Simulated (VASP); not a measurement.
# CsC (Fm-3m) in VASP: single point with PBE

Aim: the single point of CsC with PBE.

Everything below comes from runs of VASP 6.6.1. Logs are shortened: lines on timing, memory, paths and dates and some standing lists are left out, and cuts for length are marked.

### 1 The cell of the first run

It takes space group Fm-3m (No. 225, cubic). The conventional cell has a = 6.021 Å, b = 6.021 Å, c = 6.021 Å, α = 90.00°, β = 90.00°, γ = 90.00°. Cs (site symmetry m-3m) has 6 C at 3.01 Å within 4.0 Å. Within 4.0 Å of C (site symmetry m-3m) lie 6 Cs at 3.01 Å.

### 2 Single point, PBE

Input file INCAR:

```
SYSTEM = CsC
PREC = Accurate
ENCUT = 600
EDIFF = 1E-6
ISMEAR = -1
SIGMA = 0.0223
LREAL = .False.
LASPH = .True.
NELM = 120
ALGO = Normal
ISIF = 2
LWAVE = .False.
LCHARG = .False.
GGA = PE
NBANDS = 14
GGA_COMPAT = .False.
```

Input file KPOINTS:

```
Automatic mesh
0
Gamma
  10 10 10
  0 0 0
```

Input file POSCAR:

```
CsC
1.0
    0.0000000000      3.0106070000      3.0106070000
    3.0106070000      0.0000000000      3.0106070000
    3.0106070000      3.0106070000      0.0000000000
Cs C
1 1
Direct
    0.0000000000      0.0000000000      0.0000000000
    0.5000000000      0.5000000000      0.5000000000
```

Potentials or basis: VASP PAW PBE potentials, release 64 (Cs_sv, C).

The run is started by

```bash
$ cat potpaw_PBE.64/Cs_sv/POTCAR potpaw_PBE.64/C/POTCAR > POTCAR
$ mpirun -np 1 vasp_std > vasp.out
```

OUTCAR:

```text
SYSTEM = CsC
   PREC = Accurate
   ENCUT = 600
   EDIFF = 1E-6
   ISMEAR = -1
   LREAL = .False.
   LASPH = .True.
   NELM = 120
   ISIF = 2
   GGA = PE

 ion  position               nearest neighbor table
   1  0.000  0.000  0.000-
   2  0.500  0.500  0.500-

  LATTYP: Found a face centered cubic cell.
 ALAT       =     6.0212140000

  Lattice vectors:

 A1 = (   0.0000000000,   3.0106070000,   3.0106070000)
 A2 = (   3.0106070000,   0.0000000000,   3.0106070000)
 A3 = (   3.0106070000,   3.0106070000,   0.0000000000)

Analysis of symmetry for initial positions (statically):
=====================================================================
 Subroutine PRICEL returns:
 Original cell was already a primitive cell.

 Routine SETGRP: Setting up the symmetry group for a
 face centered cubic supercell.

 Subroutine GETGRP returns: Found 48 space group operations
 (whereof 48 operations were pure point group operations)
 out of a pool of 48 trial point group operations.

The static configuration has the point symmetry O_h .

Analysis of symmetry for dynamics (positions and initial velocities):
=====================================================================
 Subroutine PRICEL returns:
 Original cell was already a primitive cell.

 Routine SETGRP: Setting up the symmetry group for a
 face centered cubic supercell.

 Subroutine GETGRP returns: Found 48 space group operations
 (whereof 48 operations were pure point group operations)
 out of a pool of 48 trial point group operations.

The dynamic configuration has the point symmetry O_h .

 Subroutine INISYM returns: Found 48 space group operations
 (whereof 48 operations are pure point group operations),
 and found     1 'primitive' translations

----------------------------------------------------------------------------------------

                                     Primitive cell

  volume of cell :      54.5748

  direct lattice vectors                    reciprocal lattice vectors
     0.000000000  3.010607000  3.010607000    -0.166079465  0.166079465  0.166079465
     3.010607000  0.000000000  3.010607000     0.166079465 -0.166079465  0.166079465
     3.010607000  3.010607000  0.000000000     0.166079465  0.166079465 -0.166079465

  length of vectors
     4.257641250  4.257641250  4.257641250     0.287658072  0.287658072  0.287658072

  position of ions in fractional coordinates (direct lattice)
     0.000000000  0.000000000  0.000000000
     0.500000000  0.500000000  0.500000000

  ion indices of the primitive-cell ions
[... 85 lines left out ...]
   PSTRESS=    0.0 pullay stress
   NELECT =      13.0000    total number of electrons
   NUPDOWN=      -1.0000    fix difference up-down
   EMIN   =  10.00;   EMAX   =-10.00  energy-range for DOS
   EFERMI =   0.00;   METHOD = LEGACY
   ISMEAR =    -1;   SIGMA  =   0.02  broadening in eV -4-tet -1-fermi 0-gaus
   EFERMI_NEDOS =   21; number of points for ismear=-14 and -15
   IALGO  =     38    algorithm
   IMIX   =      4    mixing-type and parameters
     AMIX     =   0.40;   BMIX     =  1.00
     AMIX_MAG =   1.60;   BMIX_MAG =  1.00
  volume/ion in A,a.u.               =      27.29       184.14
  Fermi-wavevector in a.u.,A,eV,Ry     =   1.014827  1.917744 14.012276  1.029873
  Thomas-Fermi vector in A             =   2.148077
   LORBIT       =      0    0 simple, 1 ext, 2 COOP (PROOUT), +10 PAW based schemes
   GGA     = PE    functional components
   LHFCALC =     F    Hartree Fock is set to
   AEXX    =    0.0000 exact exchange contribution
   IVDW    =     0    specifies the selected vdW correction
   LEPSILON=     F    determine dielectric tensor
   LRPA    =     F    only Hartree local field effects (RPA)
 non-spin polarized calculation
  energy-cutoff  :      600.00
  volume of cell :       54.57
 maximum number of plane-waves:      1849
 NGX is ok and might be reduce to    36

 number of electron      12.9999999 magnetization

 Free energy of the ion-electron system (eV)
  ---------------------------------------------------
  ext. energy  EPLUGINS =         0.00000000
  ---------------------------------------------------
  free energy    TOTEN  =        -4.42074497 eV

  energy without entropy =       -4.41566059  energy(sigma->0) =       -4.41820278

 E-fermi :   1.8980     XC(G=0):  -8.8396

 val. band max:        1.8578719872   @ k =   0.3000   0.1000   0.0000
 cond. band min:       1.9090744762   @ k =   0.5000   0.3000   0.1000
 fundamental gap:      0.0512024890
 Fermi energy:         1.8979990285

 k-point     1 :       0.0000    0.0000    0.0000
  band No.  band energies     occupation
      1     -19.4168      2.00000
      2      -6.5463      2.00000
      3      -5.7075      2.00000
      4      -5.7075      2.00000
      5      -5.7075      2.00000
      6       2.4606      0.00000
      7       2.4606      0.00000
      8       2.4606      0.00000
      9       6.6763      0.00000
     10       6.9044      0.00000
     11       6.9044      0.00000
     12       6.9044      0.00000
     13       8.7122      0.00000
     14       8.7122      0.00000
[... 377 lines left out ...]
      1     -19.2198      2.00000
      2      -7.6310      2.00000
      3      -6.2147      2.00000
      4      -6.1164      2.00000
      5      -5.4407      2.00000
      6       1.9402      0.26233
      7       2.3967      0.00000
      8       2.4396      0.00000
      9       5.0660      0.00000
     10       8.8563      0.00000
     11      10.1040      0.00000
     12      10.3027      0.00000
     13      10.6085      0.00000
     14      11.6408      0.00000

 [... further k-points ...]

------------------------ aborting loop because EDIFF is reached ----------------------------------------

  FORCE on cell =-STRESS in cart. coord.  units (eV):
  Direction    XX          YY          ZZ          XY          YZ          ZX
  --------------------------------------------------------------------------------------
  -------------------------------------------------------------------------------------
  Total        0.3318620      0.3318620      0.3318620      0.0000000     -0.0000000      0.0000000
  in kB        9.7426244      9.7426244      9.7426244      0.0000000     -0.0000000      0.0000000
  external PRESSURE =       9.7426244 kB  Pullay stress =       0.0000000 kB

 VOLUME and BASIS-vectors are now :
 -----------------------------------------------------------------------------
  energy-cutoff  :      600.00
  volume of cell :       54.57
      direct lattice vectors                 reciprocal lattice vectors
     0.000000000  3.010607000  3.010607000    -0.166079465  0.166079465  0.166079465
     3.010607000  0.000000000  3.010607000     0.166079465 -0.166079465  0.166079465
     3.010607000  3.010607000  0.000000000     0.166079465  0.166079465 -0.166079465

 POSITION                                       TOTAL-FORCE (eV/Angst)
 -----------------------------------------------------------------------------------
      0.00000      0.00000      0.00000         0.000000      0.000000     -0.000000
      3.01061      3.01061      3.01061        -0.000000     -0.000000      0.000000
 -----------------------------------------------------------------------------------
    total drift:                                0.000000      0.000000      0.000000

  FREE ENERGIE OF THE ION-ELECTRON SYSTEM (eV)
  ---------------------------------------------------
  free  energy   TOTEN  =        -4.4207449745 eV

  energy  without entropy=       -4.4156605872  energy(sigma->0) =       -4.41820278
```

OSZICAR:

```text
N       E                     dE             d eps       ncg     rms          rms(c)
DAV:   1     0.574337454301E+02    0.57434E+02   -0.60043E+03  1316   0.870E+02
DAV:   2    -0.992268205893E+00   -0.58426E+02   -0.55025E+02  1866   0.142E+02
DAV:   3    -0.492253844658E+01   -0.39303E+01   -0.38724E+01  1712   0.357E+01
DAV:   4    -0.495436242267E+01   -0.31824E-01   -0.31812E-01  1448   0.373E+00
DAV:   5    -0.495452874423E+01   -0.16632E-03   -0.16632E-03  1670   0.281E-01    0.288E+00
DAV:   6    -0.441272216602E+01    0.54181E+00   -0.11337E+00  1484   0.570E+00    0.703E-01
DAV:   7    -0.441500994688E+01   -0.22878E-02   -0.14753E-01  1406   0.213E+00    0.608E-01
DAV:   8    -0.442161350954E+01   -0.66036E-02   -0.15054E-02  1454   0.807E-01    0.206E-01
DAV:   9    -0.442053067846E+01    0.10828E-02   -0.16155E-03  1562   0.256E-01    0.623E-02
DAV:  10    -0.442072721401E+01   -0.19654E-03   -0.54177E-04  1352   0.127E-01    0.983E-03
DAV:  11    -0.442074412253E+01   -0.16909E-04   -0.16772E-05  1484   0.258E-02    0.833E-03
DAV:  12    -0.442074497453E+01   -0.85200E-06   -0.75274E-06  1388   0.174E-02
   1 F= -.44207450E+01 E0= -.44182028E+01  d E =-.508439E-02
```

stdout:

```text
POSCAR found type information on POSCAR CsC
 POSCAR found :  2 types and       2 ions
 scaLAPACK will be used
 LDA part: xc-table for (Slater+PW92), standard interpolation
 POSCAR, INCAR and KPOINTS ok, starting setup
 FFT: planning ... GRIDC
 FFT: planning ... GRID_SOFT
 FFT: planning ... GRID
 WAVECAR not read
 entering main loop
```

It took 44 s on 1 thread of Intel Xeon 8481C, shared host; peak memory 0.22 GiB.

Results:

| Item | Value |
| --- | --- |
| Free energy | -4.4207 eV |
| Pressure | 1.0 GPa |
| Band gap on the k mesh | zero (an odd number of electrons rules out a gap without spin polarisation) |

Caveat: spin-orbit coupling is left out, which moves the levels of the heavy elements; an odd number of electrons without spin polarisation forces a metal; a magnetic or distorted state may lie lower.

The gap in the log of VASP goes by the Fermi energy; the results here count the filled bands.